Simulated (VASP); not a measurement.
# FeNi2 (P4/mmm) in VASP: single point with PBE

Aim: the single point of FeNi2 with PBE.

Everything below comes from runs of VASP 6.6.1. Logs are shortened: lines on timing, memory, paths and dates and some standing lists are left out, and cuts for length are marked.

### 1 The cell of the first run

The structure is tetragonal, space group P4/mmm (No. 123). Conventional cell: a = 3.717 Å, b = 3.717 Å, c = 2.685 Å, α = 90.00°, β = 90.00°, γ = 90.00°. Fe (site symmetry 4/mmm) has 8 Ni at 2.29 Å and 2 Fe at 2.69 Å within 3.0 Å. Within 3.0 Å of Ni (site symmetry mmm) lie 4 Fe at 2.29 Å and 6 Ni at 2.63 to 2.69 Å.

The cell was generated, and may not be a known phase.

### 2 Single point, PBE, collinear spin, ferromagnetic start

INCAR

```
PREC = Accurate
ENCUT = 690
EDIFF = 1E-6
ISMEAR = 0
SIGMA = 0.1
LREAL = F
LASPH = T
NELM = 200
ALGO = Normal
ISIF = 2
LWAVE = F
LCHARG = F
ISPIN = 2
MAGMOM = 4 2 2
LORBIT = 11
LMAXMIX = 4
GGA = PE
NBANDS = 37
GGA_COMPAT = F
```

KPOINTS

```
regular mesh
0
Gamma
  6 6 6
```

POSCAR

```
FeNi2
1.0
    3.7170245800      0.0000000000      0.0000000000
    0.0000000000      3.7170245800      0.0000000000
    0.0000000000      0.0000000000      2.6851788300
Fe Ni
1 2
Direct
    0.5000000000      0.5000000000      0.5000000000
    0.0000000000      0.5000000000      0.0000000000
    0.5000000000      0.0000000000      0.0000000000
```

Potentials or basis: VASP PAW PBE potentials, release 64 (Fe_sv, Ni_sv_GW).

On the command line:

```
cat potpaw_PBE.64/Fe_sv/POTCAR potpaw_PBE.64/Ni_sv_GW/POTCAR > POTCAR
mpirun -np 1 vasp_std > vasp.out
```

OUTCAR:

```text
PREC = Accurate
   ENCUT = 690
   EDIFF = 1E-6
   ISMEAR = 0
   LREAL = F
   LASPH = T
   NELM = 200
   ISIF = 2
   ISPIN = 2
   LORBIT = 11
   GGA = PE

 ion  position               nearest neighbor table
   1  0.500  0.500  0.500-   2 2.29   3 2.29   2 2.29   3 2.29   3 2.29   3 2.29   2 2.29   2 2.29

   2  0.000  0.500  0.000-   1 2.29   1 2.29   1 2.29   1 2.29   3 2.63   3 2.63   3 2.63   3 2.63

   3  0.500  0.000  0.000-   1 2.29   1 2.29   1 2.29   1 2.29   2 2.63   2 2.63   2 2.63   2 2.63

  LATTYP: Found a simple tetragonal cell.
 ALAT       =     3.7170245800
 C/A-ratio  =     0.7224000736

  Lattice vectors:

 A1 = (   3.7170245800,   0.0000000000,   0.0000000000)
 A2 = (   0.0000000000,   3.7170245800,   0.0000000000)
 A3 = (   0.0000000000,   0.0000000000,   2.6851788300)

Analysis of symmetry for initial positions (statically):
=====================================================================
 Subroutine PRICEL returns:
 Original cell was already a primitive cell.

 Routine SETGRP: Setting up the symmetry group for a
 simple tetragonal supercell.

 Subroutine GETGRP returns: Found 16 space group operations
 (whereof 16 operations were pure point group operations)
 out of a pool of 16 trial point group operations.

The static configuration has the point symmetry D_4h.

Analysis of symmetry for dynamics (positions and initial velocities):
=====================================================================
 Subroutine PRICEL returns:
 Original cell was already a primitive cell.

 Routine SETGRP: Setting up the symmetry group for a
 simple tetragonal supercell.

 Subroutine GETGRP returns: Found 16 space group operations
 (whereof 16 operations were pure point group operations)
 out of a pool of 16 trial point group operations.

The dynamic configuration has the point symmetry D_4h.

Analysis of structural, dynamic, and magnetic symmetry:
=====================================================================
 Subroutine PRICEL returns:
 Original cell was already a primitive cell.

 Routine SETGRP: Setting up the symmetry group for a
 simple tetragonal supercell.

 Subroutine GETGRP returns: Found 16 space group operations
 (whereof 16 operations were pure point group operations)
 out of a pool of 16 trial point group operations.

The overall configuration has the point symmetry D_4h.
[... 124 lines left out ...]
  Thomas-Fermi vector in A             =   2.886232
   LORBIT       =     11    0 simple, 1 ext, 2 COOP (PROOUT), +10 PAW based schemes
   GGA     = PE    functional components
   LHFCALC =     F    Hartree Fock is set to
   AEXX    =    0.0000 exact exchange contribution
   IVDW    =     0    specifies the selected vdW correction
   LEPSILON=     F    determine dielectric tensor
   LRPA    =     F    only Hartree local field effects (RPA)
 spin polarized calculation
 Gauss-broadening in eV      SIGMA  =   0.10
  energy-cutoff  :      690.00
  volume of cell :       37.10
 maximum number of plane-waves:      1560
 NGX is ok and might be reduce to    32

 number of electron      51.9999988 magnetization       4.0916293

 Free energy of the ion-electron system (eV)
  ---------------------------------------------------
  ext. energy  EPLUGINS =         0.00000000
  ---------------------------------------------------
  free energy    TOTEN  =       -19.72533161 eV

  energy without entropy =      -19.71419839  energy(sigma->0) =      -19.71976500

 E-fermi :   8.0879     XC(G=0): -12.8956

 val. band max:        8.0869762149   @ k =   0.0000   0.0000   0.1667
 cond. band min:       8.0892300769   @ k =   0.5000   0.5000   0.0000
 fundamental gap:      0.0022538620
 Fermi energy:         8.0878690395

 spin component 1

 k-point     1 :       0.0000    0.0000    0.0000
  band No.  band energies     occupation
      1     -95.8117      1.00000
      2     -95.8014      1.00000
      3     -80.8306      1.00000
      4     -56.4655      1.00000
      5     -56.4655      1.00000
      6     -56.1722      1.00000
[... 949 lines left out ...]
     36      24.2511      0.00000
     37      25.1663      0.00000

 [... further k-points ...]

 spin component 2

 k-point     1 :       0.0000    0.0000    0.0000
  band No.  band energies     occupation
      1     -94.8010      1.00000
      2     -94.7902      1.00000
      3     -77.7313      1.00000
      4     -55.4027      1.00000
      5     -55.4027      1.00000
      6     -55.2151      1.00000
[... 949 lines left out ...]
     36      24.7965      0.00000
     37      25.3070      0.00000

 [... further k-points ...]

------------------------ aborting loop because EDIFF is reached ----------------------------------------

  FORCE on cell =-STRESS in cart. coord.  units (eV):
  Direction    XX          YY          ZZ          XY          YZ          ZX
  --------------------------------------------------------------------------------------
  -------------------------------------------------------------------------------------
  Total        3.2320743      3.2320743      2.7976531      0.0000000      0.0000000      0.0000000
  in kB      139.5814927    139.5814927    120.8204284      0.0000000      0.0000000      0.0000000
  external PRESSURE =     133.3278046 kB  Pullay stress =       0.0000000 kB

 VOLUME and BASIS-vectors are now :
 -----------------------------------------------------------------------------
  energy-cutoff  :      690.00
  volume of cell :       37.10
      direct lattice vectors                 reciprocal lattice vectors
     3.717024580  0.000000000  0.000000000     0.269032388  0.000000000  0.000000000
     0.000000000  3.717024580  0.000000000     0.000000000  0.269032388  0.000000000
     0.000000000  0.000000000  2.685178830     0.000000000  0.000000000  0.372414675

 POSITION                                       TOTAL-FORCE (eV/Angst)
 -----------------------------------------------------------------------------------
      1.85851      1.85851      1.34259         0.000000      0.000000      0.000000
      0.00000      1.85851      0.00000         0.000000      0.000000      0.000000
      1.85851      0.00000      0.00000         0.000000      0.000000      0.000000
 -----------------------------------------------------------------------------------
    total drift:                                0.000000      0.000000     -0.000000

  FREE ENERGIE OF THE ION-ELECTRON SYSTEM (eV)
  ---------------------------------------------------
  free  energy   TOTEN  =       -19.7253316077 eV

  energy  without entropy=      -19.7141983882  energy(sigma->0) =      -19.71976500

 total charge

# of ion       s       p       d       f       tot
--------------------------------------------------
    1        2.226   6.046   5.541   0.000  13.813
    2        2.262   6.276   7.835   0.005  16.378
    3        2.262   6.276   7.835   0.005  16.378
--------------------------------------------------
tot          6.750  18.597  21.211   0.010  46.569

 magnetization (x)

# of ion       s       p       d       f       tot
--------------------------------------------------
    1        0.009   0.003   2.579   0.000   2.591
    2       -0.007  -0.025   0.814   0.001   0.783
    3       -0.007  -0.025   0.814   0.001   0.783
--------------------------------------------------
tot         -0.006  -0.047   4.206   0.002   4.156
```

stdout:

```text
POSCAR found type information on POSCAR FeNi
 POSCAR found :  2 types and       3 ions
 scaLAPACK will be used
 LDA part: xc-table for (Slater+PW92), standard interpolation
 POSCAR, INCAR and KPOINTS ok, starting setup
 FFT: planning ... GRIDC
 FFT: planning ... GRID_SOFT
 FFT: planning ... GRID
 WAVECAR not read
 entering main loop
```

It took 4.7 min on 1 thread of AMD EPYC 7R43 (Zen 3), shared host; peak memory 0.24 GiB.

What came out:

| Quantity | Value |
| --- | --- |
| Free energy | -19.7253 eV |
| Pressure | 13.3 GPa |
| Net moment | 4.09 μB per cell |
| Site moments | Fe +2.59; Ni +0.78 μB |
| Valence electrons inside the program's atomic spheres | Fe 13.81; Ni 16.38 |

Levels at points of the mesh, in eV from the Fermi level:
Spin up:
```
           k point  band 26  band 27  band 28  band 29  band 30  band 31
(0.00, 0.00, 0.00)    -0.59    -0.13    -0.13     1.80     1.80     7.46
(0.50, 0.00, 0.00)    -1.41    -1.40    -1.29    -0.15     5.12     8.09
(0.50, 0.50, 0.00)    -1.87    -1.80    -1.16     0.49     0.49     0.97
(0.00, 0.00, 0.50)    -1.13    -1.08    -0.20     0.18     8.85     8.85
(0.50, 0.00, 0.50)    -1.26    -1.15     0.68     1.54     3.05     3.80
(0.50, 0.50, 0.50)    -0.66    -0.02     0.07     1.68     1.68     3.43
```
Spin down:
| k point | band 21 | band 22 | band 23 | band 24 | band 25 | band 26 | band 27 | band 28 |
| --- | --- | --- | --- | --- | --- | --- | --- | --- |
| (0.00, 0.00, 0.00) | -0.73 | -0.73 | -0.01 | 0.76 | 0.86 | 1.14 | 1.78 | 1.78 |
| (0.50, 0.00, 0.00) | -1.47 | -1.40 | -1.15 | -0.85 | 0.12 | 0.27 | 0.32 | 0.83 |
| (0.50, 0.50, 0.00) | -1.39 | -1.27 | -1.03 | -0.50 | -0.42 | -0.01 | -0.01 | 0.00 |
| (0.00, 0.00, 0.50) | -1.37 | -1.37 | -1.33 | -0.76 | -0.04 | 0.02 | 0.20 | 0.99 |
| (0.50, 0.00, 0.50) | -1.54 | -1.53 | -0.80 | 0.09 | 0.11 | 0.86 | 1.31 | 1.50 |
| (0.50, 0.50, 0.50) | -0.12 | -0.12 | 0.21 | 0.79 | 0.79 | 1.17 | 1.43 | 1.75 |

Caveat: the k points lie up to 0.39 Å⁻¹ apart.
